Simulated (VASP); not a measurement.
# Ge (Cmce) in VASP: notebook

Runs on Ge. Level: PBEsol. Tasks: single point, relaxation of cell and atoms.

Everything below comes from runs of VASP 6.6.1. Logs are shortened: lines on timing, memory, paths and dates and some standing lists are left out, and cuts for length are marked.

## 1. The cell of the first run

It takes space group Cmce (No. 64, orthorhombic). Conventional cell: a = 3.747 Å, b = 10.928 Å, c = 4.322 Å, α = 90.00°, β = 90.00°, γ = 90.00°. Within 3.3 Å of Ge (site symmetry m) lie 5 Ge at 2.49 to 3.24 Å.

## 2. Single point, PBEsol

The input, INCAR:

```
PREC = Accurate
ENCUT = 520
EDIFF = 1E-6
ISMEAR = 0
SIGMA = 0.1
LREAL = False
LASPH = True
NELM = 80
ALGO = Normal
ISIF = 2
LWAVE = False
LCHARG = False
GGA = PS
NBANDS = 36
```

The input, KPOINTS:

```
regular mesh
0
Gamma
  6 6 4
```

The input, POSCAR:

```
Ge
1.0
    1.8736515591     -5.4642347147      0.0000000000
    1.8736515591      5.4642347147      0.0000000000
    0.0000000000      0.0000000000      4.3220870608
Ge
4
Direct
    0.1118882150      0.8881117850      0.9439421198
    0.6118882150      0.3881117850      0.5560578802
    0.8881117850      0.1118882150      0.0560578802
    0.3881117850      0.6118882150      0.4439421198
```

Potentials or basis: VASP PAW PBE potentials, release 64 (Ge_d).

Started as:

```
$ cat potpaw_PBE.64/Ge_d/POTCAR > POTCAR
$ mpirun -np 1 vasp_std > vasp.out
```

OUTCAR:

```text
PREC = Accurate
   ENCUT = 520
   EDIFF = 1E-6
   ISMEAR = 0
   LREAL = False
   LASPH = True
   NELM = 80
   ISIF = 2
   GGA = PS

 ion  position               nearest neighbor table
   1  0.112  0.888  0.944-   3 2.49   2 2.51   2 2.51
   2  0.612  0.388  0.556-   4 2.49   1 2.51   1 2.51
   3  0.888  0.112  0.056-   1 2.49   4 2.51   4 2.51
   4  0.388  0.612  0.444-   2 2.49   3 2.51   3 2.51

  LATTYP: Found a base centered orthorhombic cell.
 ALAT       =     3.7473031182
 B/A-ratio  =     2.9163558657
 C/A-ratio  =     1.1533860284

  Lattice vectors:

 A1 = (   1.8736515591,  -5.4642347147,   0.0000000000)
 A2 = (   1.8736515591,   5.4642347147,   0.0000000000)
 A3 = (   0.0000000000,   0.0000000000,   4.3220870608)

Analysis of symmetry for initial positions (statically):
=====================================================================
 Subroutine PRICEL returns:
 Original cell was already a primitive cell.

 Routine SETGRP: Setting up the symmetry group for a
 base centered orthorhombic supercell.

 Subroutine GETGRP returns: Found  8 space group operations
 (whereof  4 operations were pure point group operations)
 out of a pool of  8 trial point group operations.

The static configuration has the point symmetry C_2h.
 The point group associated with its full space group is D_2h.

Analysis of symmetry for dynamics (positions and initial velocities):
=====================================================================
 Subroutine PRICEL returns:
 Original cell was already a primitive cell.

 Routine SETGRP: Setting up the symmetry group for a
 base centered orthorhombic supercell.

 Subroutine GETGRP returns: Found  8 space group operations
 (whereof  4 operations were pure point group operations)
 out of a pool of  8 trial point group operations.

The dynamic configuration has the point symmetry C_2h.
 The point group associated with its full space group is D_2h.

 Subroutine INISYM returns: Found  8 space group operations
 (whereof  4 operations are pure point group operations),
 and found     1 'primitive' translations

----------------------------------------------------------------------------------------

[... 92 lines left out ...]
   LSORBIT =      F    spin-orbit coupling
   LASPH  =      T    aspherical Exc in radial PAW
   ENCUT  =  520.0 eV  38.22 Ry    6.18 a.u.  10.74 10.74  8.04*2*pi/ulx,y,z
   NELM   =     80;   NELMIN=  2; NELMDL= -5     # of ELM steps
   EDIFF  = 0.1E-05   stopping-criterion for ELM
   LREAL  =      F    real-space projection
   EDIFFG = 0.1E-04   stopping-criterion for IOM
   NSW    =      0    number of steps for IOM
   IBRION =     -1    ionic relax: 0-MD 1-quasi-New 2-CG
   NFREE  =      0    steps in history (QN), initial steepest desc. (CG)
   ISIF   =      2    stress and relaxation
   ISYM   =      2    0-nonsym 1-usesym 2-fastsym
   POTIM  = 0.5000    time-step for ionic-motion
   TEBEG  =    0.0;   TEEND  =   0.0 temperature during run
   PSTRESS=    0.0 pullay stress
   NELECT =      56.0000    total number of electrons
   NUPDOWN=      -1.0000    fix difference up-down
   EMIN   =  10.00;   EMAX   =-10.00  energy-range for DOS
   EFERMI =   0.00;   METHOD = LEGACY
   ISMEAR =     0;   SIGMA  =   0.10  broadening in eV -4-tet -1-fermi 0-gaus
   EFERMI_NEDOS =   21; number of points for ismear=-14 and -15
   IALGO  =     38    algorithm
   IMIX   =      4    mixing-type and parameters
     AMIX     =   0.40;   BMIX     =  1.00
     AMIX_MAG =   1.60;   BMIX_MAG =  1.00
  volume/ion in A,a.u.               =      22.12       149.31
  Fermi-wavevector in a.u.,A,eV,Ry     =   1.405477  2.655966 26.876465  1.975364
  Thomas-Fermi vector in A             =   2.527934
   LORBIT       =      0    0 simple, 1 ext, 2 COOP (PROOUT), +10 PAW based schemes
   GGA     = PS    functional components
   LHFCALC =     F    Hartree Fock is set to
   AEXX    =    0.0000 exact exchange contribution
   IVDW    =     0    specifies the selected vdW correction
   LEPSILON=     F    determine dielectric tensor
   LRPA    =     F    only Hartree local field effects (RPA)
 non-spin polarized calculation
 Gauss-broadening in eV      SIGMA  =   0.10
  energy-cutoff  :      520.00
  volume of cell :       88.50
 maximum number of plane-waves:      2404
 NGX is ok and might be reduce to    48

 number of electron      56.0000016 magnetization

 Free energy of the ion-electron system (eV)
  ---------------------------------------------------
  ext. energy  EPLUGINS =         0.00000000
  ---------------------------------------------------
  free energy    TOTEN  =       -17.82420446 eV

  energy without entropy =      -17.81043273  energy(sigma->0) =      -17.81731860

 E-fermi :   4.7050     XC(G=0): -10.5098

 val. band max:        4.6960047563   @ k =   0.0000   0.0000   0.0000
 cond. band min:       4.7055870846   @ k =   0.3333   0.1667   0.0000
 fundamental gap:      0.0095823283
 Fermi energy:         4.7050146147

 k-point     1 :       0.0000    0.0000    0.0000
  band No.  band energies     occupation
      1     -19.8570      2.00000
      2     -19.8465      2.00000
      3     -19.8353      2.00000
      4     -19.7650      2.00000
      5     -19.7599      2.00000
      6     -19.7469      2.00000
[... 925 lines left out ...]
     35      10.6613      0.00000
     36      10.8379      0.00000

 [... further k-points ...]

------------------------ aborting loop because EDIFF is reached ----------------------------------------

  FORCE on cell =-STRESS in cart. coord.  units (eV):
  Direction    XX          YY          ZZ          XY          YZ          ZX
  --------------------------------------------------------------------------------------
  -------------------------------------------------------------------------------------
  Total       -1.3198902     -0.6023436     -1.6074834      0.0000000      0.0000000      0.0000000
  in kB      -23.8949810    -10.9046863    -29.1015016      0.0000000      0.0000000      0.0000000
  external PRESSURE =     -21.3003896 kB  Pullay stress =       0.0000000 kB

 VOLUME and BASIS-vectors are now :
 -----------------------------------------------------------------------------
  energy-cutoff  :      520.00
  volume of cell :       88.50
      direct lattice vectors                 reciprocal lattice vectors
     1.873651559 -5.464234715  0.000000000     0.266858583 -0.091504122  0.000000000
     1.873651559  5.464234715  0.000000000     0.266858583  0.091504122  0.000000000
     0.000000000  0.000000000  4.322087061     0.000000000  0.000000000  0.231369703

 POSITION                                       TOTAL-FORCE (eV/Angst)
 -----------------------------------------------------------------------------------
      1.87365      4.24147      4.07980         0.000000     -0.642557      0.499808
      1.87365     -1.22277      2.40333         0.000000     -0.642557     -0.499808
      1.87365     -4.24147      0.24229         0.000000      0.642557     -0.499808
      1.87365      1.22277      1.91876         0.000000      0.642557      0.499808
 -----------------------------------------------------------------------------------
    total drift:                               -0.000000     -0.000000      0.000000

  FREE ENERGIE OF THE ION-ELECTRON SYSTEM (eV)
  ---------------------------------------------------
  free  energy   TOTEN  =       -17.8242044632 eV

  energy  without entropy=      -17.8104327312  energy(sigma->0) =      -17.81731860
```

OSZICAR:

```text
N       E                     dE             d eps       ncg     rms          rms(c)
DAV:   1     0.485910958397E+03    0.48591E+03   -0.27643E+04  3256   0.428E+03
DAV:   2     0.668251385701E+02   -0.41909E+03   -0.40942E+03  2808   0.804E+02
DAV:   3    -0.132849982029E+02   -0.80110E+02   -0.78843E+02  3072   0.204E+02
DAV:   4    -0.178723982917E+02   -0.45874E+01   -0.45606E+01  3200   0.559E+01
DAV:   5    -0.179724751347E+02   -0.10008E+00   -0.10001E+00  3164   0.928E+00    0.319E+00
DAV:   6    -0.178519438216E+02    0.12053E+00   -0.13683E-01  3416   0.348E+00    0.171E+00
DAV:   7    -0.178254713159E+02    0.26473E-01   -0.11821E-01  3356   0.254E+00    0.335E-01
DAV:   8    -0.178243539070E+02    0.11174E-02   -0.25933E-02  3244   0.149E+00    0.140E-01
DAV:   9    -0.178242340377E+02    0.11987E-03   -0.21789E-03  3372   0.498E-01    0.669E-02
DAV:  10    -0.178242036767E+02    0.30361E-04   -0.34235E-04  3340   0.194E-01    0.289E-02
DAV:  11    -0.178242067239E+02   -0.30472E-05   -0.83780E-05  3508   0.825E-02    0.718E-03
DAV:  12    -0.178242041301E+02    0.25938E-05   -0.14939E-05  3236   0.383E-02    0.439E-03
DAV:  13    -0.178242044632E+02   -0.33310E-06   -0.13716E-06  2124   0.129E-02
   1 F= -.17824204E+02 E0= -.17817319E+02  d E =-.137717E-01
```

Wall time 58 s (1 thread of Intel Xeon 6975P-C (Granite Rapids), shared host); peak memory 0.28 GiB.

Results:

| Item | Value |
| --- | --- |
| Free energy | -17.8242 eV |
| Pressure | -2.1 GPa |
| Largest force | 0.814 eV/Å |
| Band gap on the k mesh | zero (bands 28 and 29 overlap by 2.17 eV) |

Forces in eV/Å, atoms in the order of the input:
```
Ge   0.000 -0.643  0.500
Ge   0.000 -0.643 -0.500
Ge   0.000  0.643 -0.500
Ge   0.000  0.643  0.500
```

Stress tensor (GPa, compression positive):
```
-2.39  0.00  0.00
 0.00 -1.09  0.00
 0.00  0.00 -2.91
```

Levels at points of the mesh, in eV from the Fermi level:
```
           k point  band 26  band 27  band 28  band 29  band 30  band 31
(0.00, 0.00, 0.00)    -2.10    -1.18    -0.06    -0.01     1.10     3.64
(0.50, 0.00, 0.00)    -1.59    -0.30    -0.30    -0.12    -0.12     2.57
(0.50, 0.50, 0.00)    -2.20    -1.72     0.13     0.95     1.33     2.23
(0.00, 0.00, 0.50)    -2.80     0.20     0.20     1.83     1.83     3.23
(0.50, 0.00, 0.50)    -3.81    -3.02    -3.02     0.20     0.20     3.59
(0.50, 0.50, 0.50)    -0.03     0.61     0.61     1.21     1.21     3.20
```

Caveat: the k points lie up to 0.36 Å⁻¹ apart, too coarse for converged energies and pressures of a metal; the PAW data sets were made with another functional, which shifts forces and pressure a little.

## 3. Relaxation of cell and atoms, PBEsol

The input, INCAR:

```
  PREC = Accurate
  ENCUT = 600
  EDIFF = 1E-6
  ISMEAR = 0
  SIGMA = 0.1
  LREAL = False
  LASPH = True
  NELM = 80
  ALGO = Normal
  ISIF = 3
  LWAVE = False
  LCHARG = False
  GGA = PS
  IBRION = 2
  NSW = 80
  EDIFFG = -0.05
```

The input, KPOINTS:

```
regular mesh
0
Gamma
  6 6 6
```

POSCAR is that of step 2.

Potentials or basis: VASP PAW PBE potentials, release 64 (Ge_d).

Started as:

```
$ cat potpaw_PBE.64/Ge_d/POTCAR > POTCAR
$ mpirun -np 1 vasp_std > vasp.out
```

OUTCAR:

```text
PREC = Accurate
   ENCUT = 600
   EDIFF = 1E-6
   ISMEAR = 0
   LREAL = False
   LASPH = True
   NELM = 80
   ISIF = 3
   GGA = PS
   IBRION = 2
   NSW = 80
   EDIFFG = -0.05

 ion  position               nearest neighbor table
   1  0.112  0.888  0.944-   3 2.49   2 2.51   2 2.51
   2  0.612  0.388  0.556-   4 2.49   1 2.51   1 2.51
   3  0.888  0.112  0.056-   1 2.49   4 2.51   4 2.51
   4  0.388  0.612  0.444-   2 2.49   3 2.51   3 2.51

  LATTYP: Found a base centered orthorhombic cell.
 ALAT       =     3.7473031182
 B/A-ratio  =     2.9163558657
 C/A-ratio  =     1.1533860284

  Lattice vectors:

 A1 = (   1.8736515591,  -5.4642347147,   0.0000000000)
 A2 = (   1.8736515591,   5.4642347147,   0.0000000000)
 A3 = (   0.0000000000,   0.0000000000,   4.3220870608)

Analysis of symmetry for initial positions (statically):
=====================================================================
 Subroutine PRICEL returns:
 Original cell was already a primitive cell.

 Routine SETGRP: Setting up the symmetry group for a
 base centered orthorhombic supercell.

 Subroutine GETGRP returns: Found  8 space group operations
 (whereof  4 operations were pure point group operations)
 out of a pool of  8 trial point group operations.

[... 179 lines left out ...]
  in kB      -14.2950250    -24.8663004    -22.5362615      0.0000000     -0.0000000      0.0000000
  external PRESSURE =     -20.5658623 kB  Pullay stress =       0.0000000 kB
[... 95 lines left out ...]
  FREE ENERGIE OF THE ION-ELECTRON SYSTEM (eV)
  ---------------------------------------------------
  free  energy   TOTEN  =       -18.2127134807 eV

  energy  without entropy=      -18.1982894521  energy(sigma->0) =      -18.20550147

 E-fermi :  10.2115     XC(G=0): -12.8876

 val. band max:       10.1923600786   @ k =  -0.1667   0.1667   0.1667
 cond. band min:      10.2379095654   @ k =   0.0000   0.0000   0.0000
 fundamental gap:      0.0455494868
 Fermi energy:        10.2115329079

 k-point     1 :       0.0000    0.0000    0.0000
  band No.  band energies     occupation
      1     -15.0669      2.00000
      2     -15.0304      2.00000
      3     -14.9750      2.00000
      4     -14.9655      2.00000
      5     -14.9377      2.00000
      6     -14.9114      2.00000
[... 853 lines left out ...]
     32      13.2528      0.00000
     33      15.5226      0.00000

 [... further k-points ...]

[... ionic steps 4 to 19 ...]

--------------------------------------- Ionic step       20  -------------------------------------------

 number of electron      56.0000010 magnetization

------------------------ aborting loop because EDIFF is reached ----------------------------------------
[... 71 lines left out ...]
--------------------------------------- Ionic step       22  -------------------------------------------

 number of electron      56.0000013 magnetization

 Free energy of the ion-electron system (eV)
  ---------------------------------------------------
  ext. energy  EPLUGINS =         0.00000000
  ---------------------------------------------------
  free energy    TOTEN  =       -18.62506604 eV

  energy without entropy =      -18.62075601  energy(sigma->0) =      -18.62291103

 E-fermi :   6.5609     XC(G=0): -11.3574

 val. band max:        6.5509914073   @ k =   0.0000   0.0000   0.1667
 cond. band min:       6.5620685754   @ k =  -0.1667   0.1667   0.0000
 fundamental gap:      0.0110771681
 Fermi energy:         6.5609454334

 k-point     1 :       0.0000    0.0000    0.0000
  band No.  band energies     occupation
      1     -18.2221      2.00000
      2     -18.2087      2.00000
      3     -18.1910      2.00000
      4     -18.1665      2.00000
      5     -18.1503      2.00000
      6     -18.1373      2.00000
[... 886 lines left out ...]
  FREE ENERGIE OF THE ION-ELECTRON SYSTEM (eV)
  ---------------------------------------------------
  free  energy   TOTEN  =       -18.6250660374 eV

  energy  without entropy=      -18.6207560150  energy(sigma->0) =      -18.62291103

 reached required accuracy - stopping structural energy minimisation
```

Run time: 25 min. Hardware: 1 thread of Intel Xeon 6975P-C (Granite Rapids), shared host; peak memory 0.38 GiB.

Results:

```
Free energy                           : -18.6251 eV
Relaxed volume                        : 18.94 Å³/atom
Relaxed cell                          : a = 5.382 Å, b = 5.382 Å, c = 3.930 Å, α = 90.00°, β = 90.00°, γ = 138.30°
Space group after relaxing (to 0.1 Å) : Fmmm (No. 69)
Energy gained by relaxing             : 202.6 meV/atom
Ionic steps                           : 22
Pressure after relaxing               : 0.0 GPa
Largest force after relaxing          : 0.049 eV/Å
Band gap on the k mesh                : zero (bands 28 and 29 overlap by 3.33 eV)
```

Forces on the atoms (eV/Å):
```
Ge   0.000  0.048  0.010
Ge   0.000  0.048 -0.010
Ge   0.000 -0.048 -0.010
Ge   0.000 -0.048  0.010
```

Stress tensor (GPa, compression positive):
```
 0.06  0.00  0.00
 0.00  0.27  0.00
 0.00  0.00 -0.29
```

Step by step:
| step | energy change (eV) | largest force (eV/Å) | pressure (GPa) | volume (Å³) |
| --- | --- | --- | --- | --- |
| 1 | 0.0000 | 0.6679 | -2.06 | 88.50 |
| 2 | -0.1296 | 0.7803 | -1.04 | 84.91 |
| 3 | -0.3979 | 1.0290 | 4.00 | 74.71 |
| 4 | 1.1158 | 0.5676 | 41.75 | 56.78 |
| 5 | -0.3251 | 1.1921 | 6.35 | 73.20 |
| 6 | -0.3275 | 1.1746 | 8.34 | 71.17 |
| 7 | -0.3603 | 1.0938 | 8.30 | 70.82 |
| 8 | -0.4358 | 0.8434 | 8.50 | 69.78 |
| 9 | -0.4789 | 0.4411 | 10.76 | 67.73 |
| 10 | -0.5686 | 0.3719 | 8.60 | 69.04 |
| 11 | -0.7334 | 0.2147 | 2.99 | 73.09 |
| 12 | -0.6895 | 0.0999 | -4.42 | 81.65 |
| 13 | -0.7684 | 0.1295 | -0.94 | 76.78 |
| 14 | -0.7691 | 0.1378 | -0.49 | 76.29 |
| 15 | -0.7690 | 0.1409 | -0.28 | 76.11 |
| 16 | -0.7734 | 0.1320 | -0.30 | 76.11 |
| 17 | -0.7854 | 0.1029 | -0.32 | 76.09 |
| 18 | -0.8052 | 0.0339 | -0.29 | 76.04 |
| 19 | -0.7895 | 0.1092 | 0.31 | 75.86 |
| 20 | -0.8064 | 0.0544 | -0.21 | 75.98 |
| 21 | -0.8079 | 0.0342 | -0.23 | 76.01 |
| 22 | -0.8103 | 0.0493 | 0.01 | 75.74 |

Final structure:
```xyz
4
Lattice="1.9158 -5.0299 0.0000 1.9158 5.0299 0.0000 0.0000 0.0000 3.9301" Properties=species:S:1:pos:R:3 pbc="T T T"
Ge    1.9158    3.6802    3.9253
Ge    1.9158   -1.3496    1.9699
Ge    1.9158   -3.6802    0.0048
Ge    1.9158    1.3496    1.9602
```

Caveat: the PAW data sets were made with another functional, which shifts forces and pressure a little; the relaxation stopped at a loose force limit of 0.05 eV/Å, so its end isn't a converged minimum.
